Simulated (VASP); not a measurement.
# H4RuCl (P4/mmm) in VASP: a series of runs

Runs on H4RuCl. Level: PBE. Tasks: relaxation of cell and atoms, single point.

Program: VASP 6.6.1. These are calculated values, not measurements. Logs are shortened: lines on timing, memory, paths and dates and some standing lists are left out, and cuts for length are marked.

### 1 The cell of the first run

It takes space group P4/mmm (No. 123, tetragonal). Conventional cell: a = 3.250 Å, b = 3.250 Å, c = 5.602 Å, α = 90.00°, β = 90.00°, γ = 90.00°. H (site symmetry mmm) has 2 Ru at 1.63 Å and 8 H at 2.25 to 2.30 Å within 2.3 Å. Within 2.1 Å of H (site symmetry 4mm) lie 1 Ru at 1.55 Å. Within 2.1 Å of Ru (site symmetry 4/mmm) lie 6 H at 1.55 to 1.63 Å. Cl (site symmetry 4/mmm) has 16 H at 2.62 to 3.24 Å and 4 Cl at 3.25 Å and 8 Ru at 3.62 Å within 3.7 Å.

The cell was generated, and may not be a known phase.

### 2 Relaxation of cell and atoms, PBE, collinear spin, ferromagnetic start

Contents of INCAR:

```
PREC = Accurate ; ENCUT = 600
EDIFF = 1E-6 ; ISMEAR = 0
SIGMA = 0.1 ; LREAL = False
LASPH = True ; NELM = 150
ALGO = Normal ; ISIF = 3
LWAVE = False ; LCHARG = False
ISPIN = 2 ; MAGMOM = 0 0 0 0 1 0
LORBIT = 11 ; LMAXMIX = 4
GGA = PE ; IBRION = 2
NSW = 90 ; EDIFFG = -0.04
```

Contents of KPOINTS:

```
Automatic mesh
0
Gamma
  6 6 4
```

Contents of POSCAR:

```
H4RuCl
1.0
    3.2502473400      0.0000000000      0.0000000000
    0.0000000000      3.2502473400      0.0000000000
    0.0000000000      0.0000000000      5.6022478300
H Ru Cl
4 1 1
Direct
    0.5000000000      0.0000000000      0.0000000000
    0.0000000000      0.5000000000      0.0000000000
    0.0000000000      0.0000000000      0.2770000100
    0.0000000000      0.0000000000      0.7229999900
    0.0000000000      0.0000000000      0.0000000000
    0.5000000000      0.5000000000      0.5000000000
```

Potentials or basis: VASP PAW PBE potentials, release 64 (H, Ru_pv, Cl).

On the command line:

```console
cat potpaw_PBE.64/H/POTCAR potpaw_PBE.64/Ru_pv/POTCAR potpaw_PBE.64/Cl/POTCAR > POTCAR
mpirun -np 1 vasp_std > vasp.out
```

OUTCAR:

```text
PREC = Accurate
   ENCUT = 600
   EDIFF = 1E-6
   ISMEAR = 0
   LREAL = False
   LASPH = True
   NELM = 150
   ISIF = 3
   ISPIN = 2
   LORBIT = 11
   GGA = PE
   IBRION = 2
   NSW = 90
   EDIFFG = -0.04

 ion  position               nearest neighbor table
   1  0.500  0.000  0.000-   5 1.63   5 1.63
   2  0.000  0.500  0.000-   5 1.63   5 1.63
   3  0.000  0.000  0.277-   5 1.55
   4  0.000  0.000  0.723-   5 1.55
   5  0.000  0.000  0.000-   3 1.55   4 1.55   1 1.63   2 1.63   2 1.63   1 1.63
   6  0.500  0.500  0.500-

  LATTYP: Found a simple tetragonal cell.
 ALAT       =     3.2502473400
 C/A-ratio  =     1.7236373863

  Lattice vectors:

 A1 = (   3.2502473400,   0.0000000000,   0.0000000000)
 A2 = (   0.0000000000,   3.2502473400,   0.0000000000)
 A3 = (   0.0000000000,   0.0000000000,   5.6022478300)

Analysis of symmetry for initial positions (statically):
=====================================================================
 Subroutine PRICEL returns:
 Original cell was already a primitive cell.

 Routine SETGRP: Setting up the symmetry group for a
 simple tetragonal supercell.

 Subroutine GETGRP returns: Found 16 space group operations
 (whereof 16 operations were pure point group operations)
 out of a pool of 16 trial point group operations.

The static configuration has the point symmetry D_4h.

Analysis of symmetry for dynamics (positions and initial velocities):
=====================================================================
 Subroutine PRICEL returns:
 Original cell was already a primitive cell.

 Routine SETGRP: Setting up the symmetry group for a
 simple tetragonal supercell.

 Subroutine GETGRP returns: Found 16 space group operations
 (whereof 16 operations were pure point group operations)
 out of a pool of 16 trial point group operations.

The dynamic configuration has the point symmetry D_4h.

Analysis of structural, dynamic, and magnetic symmetry:
=====================================================================
 Subroutine PRICEL returns:
 Original cell was already a primitive cell.

 Routine SETGRP: Setting up the symmetry group for a
 simple tetragonal supercell.

 Subroutine GETGRP returns: Found 16 space group operations
 (whereof 16 operations were pure point group operations)
 out of a pool of 16 trial point group operations.

The overall configuration has the point symmetry D_4h.

 Subroutine INISYM returns: Found 16 space group operations
 (whereof 16 operations are pure point group operations),
 and found     1 'primitive' translations

----------------------------------------------------------------------------------------

                                     Primitive cell

  volume of cell :      59.1827

  direct lattice vectors                    reciprocal lattice vectors
     3.250247340  0.000000000  0.000000000     0.307668893  0.000000000  0.000000000
     0.000000000  3.250247340  0.000000000     0.000000000  0.307668893  0.000000000
     0.000000000  0.000000000  5.602247830     0.000000000  0.000000000  0.178499779

  length of vectors
     3.250247340  3.250247340  5.602247830     0.307668893  0.307668893  0.178499779

  position of ions in fractional coordinates (direct lattice)
     0.500000000  0.000000000  0.000000000
     0.000000000  0.500000000  0.000000000
     0.000000000  0.000000000  0.277000010
     0.000000000  0.000000000  0.722999990
     0.000000000  0.000000000  0.000000000
     0.500000000  0.500000000  0.500000000

  ion indices of the primitive-cell ions
   primitive index   ion index
                 1           1
                 2           2
                 3           3
                 4           4
                 5           5
                 6           6

----------------------------------------------------------------------------------------

 KPOINTS: Automatic mesh

Automatic generation of k-mesh.
 Grid dimensions read from file:
 generate k-points for:    6    6    4

 Generating k-lattice:

  Cartesian coordinates                     Fractional coordinates (reciprocal lattice)
     0.051278149  0.000000000  0.000000000     0.166666667  0.000000000  0.000000000
     0.000000000  0.051278149  0.000000000     0.000000000  0.166666667  0.000000000
     0.000000000  0.000000000  0.044624945     0.000000000  0.000000000  0.250000000

  Length of vectors
     0.051278149  0.051278149  0.044624945

  Shift w.r.t. Gamma in fractional coordinates (k-lattice)
     0.000000000  0.000000000  0.000000000

 Subroutine IBZKPT returns following result:
 ===========================================

 Found     30 irreducible k-points:

 Following reciprocal coordinates:
            Coordinates               Weight
  0.000000  0.000000  0.000000      1.000000
  0.166667  0.000000  0.000000      4.000000
  0.333333  0.000000  0.000000      4.000000
  0.500000  0.000000  0.000000      2.000000
  0.166667  0.166667  0.000000      4.000000
  0.333333  0.166667  0.000000      8.000000
[... 16 lines left out ...]
  0.333333  0.000000  0.500000      4.000000
  0.500000  0.000000  0.500000      2.000000
 [... further k-points ...]
   k-points           NKPTS =     30   k-points in BZ     NKDIM =     30   number of bands    NBANDS=     17
   number of dos      NEDOS =    301   number of ions     NIONS =      6
   total plane-waves  NPLWV =  37632
   dimension x,y,z NGX =    28 NGY =   28 NGZ =   48
   dimension x,y,z NGXF=    56 NGYF=   56 NGZF=   96
   ions per type =               4   1   1
   NGX,Y,Z   is equivalent  to a cutoff of  14.32, 14.32, 14.24 a.u.
   NGXF,Y,Z  is equivalent  to a cutoff of  28.64, 28.64, 28.49 a.u.
 SYSTEM =  unknown system
   PREC   = accura    normal or accurate (medium, high low for compatibility)
   ISTART =      0    job   : 0-new  1-cont  2-samecut
   ICHARG =      2    charge: 1-file 2-atom 10-const
   ISPIN  =      2    spin polarized calculation?
   LNONCOLLINEAR =      F non collinear calculations
   LSORBIT =      F    spin-orbit coupling
   LASPH  =      T    aspherical Exc in radial PAW
   ENCUT  =  600.0 eV  44.10 Ry    6.64 a.u.   6.49  6.49 11.19*2*pi/ulx,y,z
   NELM   =    150;   NELMIN=  2; NELMDL= -5     # of ELM steps
   EDIFF  = 0.1E-05   stopping-criterion for ELM
   LREAL  =      F    real-space projection
   EDIFFG = -.4E-01   stopping-criterion for IOM
   NSW    =     90    number of steps for IOM
   IBRION =      2    ionic relax: 0-MD 1-quasi-New 2-CG
   NFREE  =      1    steps in history (QN), initial steepest desc. (CG)
   ISIF   =      3    stress and relaxation
   ISYM   =      2    0-nonsym 1-usesym 2-fastsym
   POTIM  = 0.5000    time-step for ionic-motion
   TEBEG  =    0.0;   TEEND  =   0.0 temperature during run
   PSTRESS=    0.0 pullay stress
   NELECT =      25.0000    total number of electrons
   NUPDOWN=      -1.0000    fix difference up-down
   EMIN   =  10.00;   EMAX   =-10.00  energy-range for DOS
   EFERMI =   0.00;   METHOD = LEGACY
   ISMEAR =     0;   SIGMA  =   0.10  broadening in eV -4-tet -1-fermi 0-gaus
   EFERMI_NEDOS =   21; number of points for ismear=-14 and -15
   IALGO  =     38    algorithm
   IMIX   =      4    mixing-type and parameters
     AMIX     =   0.40;   BMIX     =  1.00
     AMIX_MAG =   1.60;   BMIX_MAG =  1.00
  volume/ion in A,a.u.               =       9.86        66.56
  Fermi-wavevector in a.u.,A,eV,Ry     =   1.228353  2.321250 20.529159  1.508851
  Thomas-Fermi vector in A             =   2.363282
   LORBIT       =     11    0 simple, 1 ext, 2 COOP (PROOUT), +10 PAW based schemes
   GGA     = PE    functional components
   LHFCALC =     F    Hartree Fock is set to
   AEXX    =    0.0000 exact exchange contribution
   IVDW    =     0    specifies the selected vdW correction
   LEPSILON=     F    determine dielectric tensor
   LRPA    =     F    only Hartree local field effects (RPA)
 conjugate gradient relaxation of ions
 spin polarized calculation
 Gauss-broadening in eV      SIGMA  =   0.10
  energy-cutoff  :      600.00
  volume of cell :       59.18
 maximum number of plane-waves:      2006
 NGX is ok and might be reduce to    28

--------------------------------------- Ionic step        1  -------------------------------------------

 number of electron      24.9999994 magnetization       1.4292249

 Free energy of the ion-electron system (eV)
  ---------------------------------------------------
  ext. energy  EPLUGINS =         0.00000000
  ---------------------------------------------------
  free energy    TOTEN  =       -19.34975036 eV

  energy without entropy =      -19.33536159  energy(sigma->0) =      -19.34255598

------------------------ aborting loop because EDIFF is reached ----------------------------------------

  FORCE on cell =-STRESS in cart. coord.  units (eV):
  Direction    XX          YY          ZZ          XY          YZ          ZX
  --------------------------------------------------------------------------------------
  -------------------------------------------------------------------------------------
  Total        2.5569568      2.5569568      6.9262032      0.0000000     -0.0000000      0.0000000
  in kB       69.2211543     69.2211543    187.5040579      0.0000000     -0.0000000      0.0000000
  external PRESSURE =     108.6487888 kB  Pullay stress =       0.0000000 kB
[... 2046 lines left out ...]
      6      -2.4928      1.00000
[... 9 lines left out ...]
     16      11.4634      0.00000
     17      13.9393      0.00000

 [... further k-points ...]

[... ionic steps 4 to 21 ...]

--------------------------------------- Ionic step       22  -------------------------------------------

 number of electron      25.0000008 magnetization      -0.0006661

------------------------ aborting loop because EDIFF is reached ----------------------------------------
[... 75 lines left out ...]
--------------------------------------- Ionic step       24  -------------------------------------------

 number of electron      25.0000007 magnetization      -0.0001648

 Free energy of the ion-electron system (eV)
  ---------------------------------------------------
  ext. energy  EPLUGINS =         0.00000000
  ---------------------------------------------------
  free energy    TOTEN  =       -20.30685441 eV

  energy without entropy =      -20.25313846  energy(sigma->0) =      -20.27999644

 E-fermi :   2.9524     XC(G=0): -10.2667

 val. band max:        2.9522546776   @ k =   0.3333   0.0000   0.0000
 cond. band min:       2.9528093157   @ k =   0.3333   0.0000   0.0000
 fundamental gap:      0.0005546382
 Fermi energy:         2.9523657502
[... 999 lines left out ...]
  FREE ENERGIE OF THE ION-ELECTRON SYSTEM (eV)
  ---------------------------------------------------
  free  energy   TOTEN  =       -20.3068544137 eV

  energy  without entropy=      -20.2531384584  energy(sigma->0) =      -20.27999644

 reached required accuracy - stopping structural energy minimisation

 total charge

# of ion       s       p       d       tot
------------------------------------------
    1        0.537   0.015   0.000   0.551
    2        0.537   0.015   0.000   0.551
    3        0.563   0.030   0.000   0.593
    4        0.563   0.030   0.000   0.593
    5        0.283   6.174   5.996  12.453
    6        1.633   3.361   0.000   4.994
--------------------------------------------------
tot          4.115   9.626   5.996  19.736

 magnetization (x)

# of ion       s       p       d       tot
------------------------------------------
    1       -0.000   0.000   0.000  -0.000
    2       -0.000   0.000   0.000  -0.000
    3       -0.000  -0.000   0.000  -0.000
    4       -0.000  -0.000   0.000  -0.000
    5       -0.000  -0.000   0.000   0.000
    6       -0.000  -0.000   0.000  -0.000
--------------------------------------------------
tot         -0.000  -0.000   0.000   0.000
```

Run time: 49 min. Hardware: 1 thread of Intel Xeon 8259CL, shared host; peak memory 0.28 GiB.

What came out:

```yaml
Free_energy: -20.3069 eV
Relaxed_volume: 9.32 Å³/atom
Relaxed_cell: a = 3.555 Å, b = 3.555 Å, c = 4.426 Å, α = 90.00°, β = 90.00°, γ = 90.00°
Space_group_after_relaxing_to_0.1_Å: P4/mmm (No. 123)
Energy_gained_by_relaxing: 159.5 meV/atom
Ionic_steps: 24
Pressure_after_relaxing: -0.1 GPa
Largest_force_after_relaxing: 0.021 eV/Å
Net_moment: 0.00 μB per cell
Valence_electrons_inside_the_program's_atomic_spheres: H 0.55, 0.59 (each value once); Ru 12.45; Cl 4.99
```

Forces on the atoms (eV/Å):
```
H    0.000  0.000  0.000
H    0.000  0.000  0.000
H    0.000  0.000 -0.021
H    0.000  0.000  0.021
Ru   0.000  0.000  0.000
Cl   0.000  0.000  0.000
```

Step by step:
```tsv
step	energy change (eV)	largest force (eV/Å)	pressure (GPa)	volume (Å³)
1	0.0000	2.6866	10.86	59.18
2	-0.2379	0.1791	-2.24	65.07
3	-0.2355	0.6203	1.61	62.60
4	-0.2572	0.1448	-0.62	63.92
5	-0.2573	0.1831	-0.44	63.80
6	-0.2691	0.2061	-0.54	63.61
7	-0.2961	0.2746	-0.79	63.00
8	-0.3110	0.4484	-1.05	61.69
9	-0.3181	0.3969	-0.96	61.43
10	-0.3351	0.2625	-1.06	60.65
11	-0.3580	0.1072	-0.78	59.10
12	-0.4227	0.1705	0.78	56.01
13	-0.6077	2.1618	12.54	49.89
14	-0.4388	0.3216	1.79	55.23
15	-0.6049	0.7039	5.26	52.55
16	-0.7046	0.4707	7.94	51.22
17	-0.7156	0.1654	9.74	50.55
18	-0.7175	0.0971	9.11	50.77
19	-0.9235	0.1753	1.79	54.61
20	-0.9467	0.1773	-1.57	57.08
21	-0.9478	0.1786	-1.06	56.67
22	-0.9545	0.1887	-0.36	56.25
23	-0.9545	0.1681	-0.39	56.27
24	-0.9571	0.0211	-0.09	55.93
```

Final structure:
```yaml
crystal:
  lattice:
    - [3.55466, 0.00000, 0.00000]
    - [0.00000, 3.55466, 0.00000]
    - [0.00000, 0.00000, 4.42648]
  atoms:
    - { symbol: H, position: [0.50000, 0.00000, 0.00000] }
    - { symbol: H, position: [0.00000, 0.50000, 0.00000] }
    - { symbol: H, position: [0.00000, 0.00000, 0.40640] }
    - { symbol: H, position: [0.00000, 0.00000, 0.59360] }
    - { symbol: Ru, position: [0.00000, 0.00000, 0.00000] }
    - { symbol: Cl, position: [0.50000, 0.50000, 0.50000] }
```

Levels at points of the mesh, in eV from the Fermi level:
Spin up:
```csv
k point,band 9,band 10,band 11,band 12,band 13,band 14,band 15,band 16
"(0.00, 0.00, 0.00)",-1.57,-1.57,-0.32,-0.32,0.01,3.33,5.20,8.19
"(0.50, 0.00, 0.00)",-1.64,-1.17,-0.24,0.02,0.17,0.87,3.78,4.37
"(0.50, 0.50, 0.00)",-1.29,-0.97,-0.97,-0.30,-0.30,-0.22,1.02,5.32
"(0.00, 0.00, 0.50)",-1.95,-1.95,0.02,0.26,0.26,0.27,8.55,8.56
"(0.50, 0.00, 0.50)",-1.20,-0.95,-0.91,-0.54,-0.39,0.23,0.94,8.74
"(0.50, 0.50, 0.50)",-1.84,-1.80,-1.80,-0.22,0.13,0.13,0.14,3.62
```
Spin down:
| k point | band 8 | band 9 | band 10 | band 11 | band 12 | band 13 | band 14 | band 15 | band 16 | band 17 |
| --- | --- | --- | --- | --- | --- | --- | --- | --- | --- | --- |
| (0.00, 0.00, 0.00) | -2.81 | -1.57 | -1.57 | -0.32 | -0.32 | 0.01 | 3.33 | 5.20 | 8.19 | 10.43 |
| (0.50, 0.00, 0.00) | -2.06 | -1.64 | -1.17 | -0.24 | 0.02 | 0.17 | 0.87 | 3.78 | 4.37 | 8.14 |
| (0.50, 0.50, 0.00) | -1.89 | -1.29 | -0.97 | -0.97 | -0.30 | -0.30 | -0.22 | 1.02 | 5.32 | 7.92 |
| (0.00, 0.00, 0.50) | -2.66 | -1.95 | -1.95 | 0.02 | 0.26 | 0.26 | 0.27 | 8.55 | 8.56 | 8.84 |
| (0.50, 0.00, 0.50) | -1.93 | -1.20 | -0.95 | -0.91 | -0.53 | -0.39 | 0.23 | 0.94 | 8.74 | 11.21 |
| (0.50, 0.50, 0.50) | -3.27 | -1.84 | -1.80 | -1.80 | -0.22 | 0.13 | 0.13 | 0.14 | 3.62 | 12.06 |

Caveat: a cell axis changed by over 15 % at a fixed basis, so the end point is rough.

### 3 Single point, PBE, collinear spin, ferromagnetic start

This run uses another cell than the first one, of 9.57 Å³/atom.

Contents of INCAR:

```
SYSTEM = H4RuCl
ALGO     = Normal         ! electronic algorithm
EDIFF    = 1E-6           ! SCF threshold, eV
ENCUT    = 520            ! plane-wave cutoff, eV
GGA      = PE             ! functional
ISIF     = 2              ! what is computed and relaxed
ISMEAR   = 0              ! smearing method
ISPIN    = 2              ! spin polarisation
LASPH    = .TRUE.         ! aspherical terms in the spheres
LCHARG   = .FALSE.        ! write CHGCAR
LMAXMIX  = 4              ! l up to which the mixer works
LORBIT   = 11             ! projections on sites
LREAL    = .FALSE.        ! projectors in reciprocal space
LWAVE    = .FALSE.        ! write WAVECAR
MAGMOM   = 0 0 0 0 1.1 0.44 ! initial moments
NBANDS   = 26             ! bands
NELM     = 150            ! most SCF steps
PREC     = Accurate       ! precision mode
SIGMA    = 0.1            ! smearing width, eV
```

Contents of KPOINTS:

```
k-points
0
G
  10 10 8
  0 0 0
```

Contents of POSCAR:

```
H4RuCl
1.0
    3.5818129529      0.0000000000      0.0000000000
    0.0000000000      3.5818129529      0.0000000000
    0.0000000000      0.0000000000      4.4737077700
H Ru Cl
4 1 1
Direct
    0.5000000000      0.0000000000      0.0000000000
    0.0000000000      0.5000000000      0.0000000000
    0.0000000000      0.0000000000      0.4063792415
    0.0000000000      0.0000000000      0.5936207585
    0.0000000000      0.0000000000      0.0000000000
    0.5000000000      0.5000000000      0.5000000000
```

Potentials or basis: VASP PAW PBE potentials, release 64 (H, Ru_pv, Cl).

On the command line:

```console
cat potpaw_PBE.64/H/POTCAR potpaw_PBE.64/Ru_pv/POTCAR potpaw_PBE.64/Cl/POTCAR > POTCAR
mpirun -np 1 vasp_std > vasp.out
```

Wall time 7.7 min (1 thread of Intel Xeon 8259CL, shared host); peak memory 0.36 GiB.

It converged, with:

```yaml
Free_energy: -20.6458 eV
Pressure: -0.2 GPa
Largest_force: 0.004 eV/Å
Net_moment: 2.17 μB per cell
Site_moments: H -0.01, +0.01 (each value once); Ru +1.60; Cl +0.41 μB
Valence_electrons_inside_the_program's_atomic_spheres: H 0.55, 0.59 (each value once); Ru 12.38; Cl 5.02
```

Forces in eV/Å, atoms in the order of the input:
```
H    0.000  0.000  0.000
H    0.000  0.000  0.000
H    0.000  0.000 -0.004
H    0.000  0.000  0.004
Ru   0.000  0.000  0.000
Cl   0.000  0.000  0.000
```

Levels at points of the mesh, in eV from the Fermi level:
Spin up:
```csv
k point,band 10,band 11,band 12,band 13,band 14,band 15,band 16,band 17,band 18,band 19
"(0.00, 0.00, 0.00)",-1.69,-1.43,-1.43,-1.10,2.58,4.77,7.57,9.86,9.86,10.45
"(0.50, 0.00, 0.00)",-1.55,-1.36,-0.72,-0.69,0.22,3.44,3.60,8.02,8.69,9.64
"(0.50, 0.50, 0.00)",-1.97,-1.97,-1.09,-0.59,-0.59,0.22,4.91,7.10,8.64,10.40
"(0.00, 0.00, 0.50)",-2.35,-1.09,-0.59,-0.59,-0.13,8.09,8.16,8.42,8.42,8.45
"(0.50, 0.00, 0.50)",-1.56,-1.48,-1.34,-1.03,-0.09,0.17,8.43,10.45,10.63,10.97
"(0.50, 0.50, 0.50)",-2.08,-2.08,-1.09,-0.78,-0.78,-0.65,2.90,10.45,11.12,11.77
```
Spin down:
```csv
k point,band 7,band 8,band 9,band 10,band 11,band 12,band 13,band 14,band 15,band 16
"(0.00, 0.00, 0.00)",-5.11,-2.46,-1.30,-1.30,0.00,0.00,0.24,3.18,5.14,7.96
"(0.50, 0.00, 0.00)",-2.52,-2.27,-1.37,-1.01,0.08,0.24,0.50,0.83,3.69,4.19
"(0.50, 0.50, 0.00)",-3.74,-1.48,-1.08,-0.66,-0.66,-0.42,-0.42,-0.26,0.93,5.18
"(0.00, 0.00, 0.50)",-5.08,-2.55,-1.65,-1.65,0.25,0.48,0.55,0.55,8.38,8.52
"(0.50, 0.00, 0.50)",-3.93,-1.89,-0.93,-0.71,-0.66,-0.30,-0.07,0.27,0.88,8.71
"(0.50, 0.50, 0.50)",-3.34,-2.93,-2.02,-2.02,-1.80,-0.26,0.42,0.42,0.42,3.51
```
